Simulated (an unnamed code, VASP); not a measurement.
One calculation of Na, two programs

```
CELL_PARAMETERS angstrom
-2.11750 2.11750 2.11750
2.11750 -2.11750 2.11750
2.11750 2.11750 -2.11750
ATOMIC_POSITIONS crystal
Na 0.00000 0.00000 0.00000
```

Alike in both runs: task relaxation of cell and atoms; functional LDA; k mesh 20 × 20 × 20; occupations gaussian, width 0.1 eV; no spin polarisation.

|  | VASP | unnamed code |
| --- | --- | --- |
| version | VASP 6.6.1 | unnamed code |
| potentials or method | VASP PAW LDA potentials, release 64 (Na_pv), cutoff 600 eV | scalar-relativistic, plane waves, PAW |
| valence electrons in the cell | 7 | 9 |

```csv
,VASP,unnamed code,unnamed code less VASP
"gap on the k mesh at the Fermi level, each at its own relaxed structure (eV)",none,none,-
relaxed volume (Å³/atom),33.14,33.29,+0.155
relaxed cell length with the largest relative difference (Å),3.505,3.510,+0.0055
```

LDA's correlation is that of Perdew and Zunger in VASP and of Perdew and Wang (1992) in the unnamed code. A gap of «none» marks a metal or a gap that the smearing closes. VASP's potentials hold 7 valence electrons a cell and the unnamed code's 9, so a difference there can come from the potentials and not from the codes.

Wall times: LDA cell relaxation in the unnamed code, 7.2 s on 4 threads of Arm Neoverse V2. Each time covers all that its run computed. The hosts were shared, and the unnamed code was a development build.
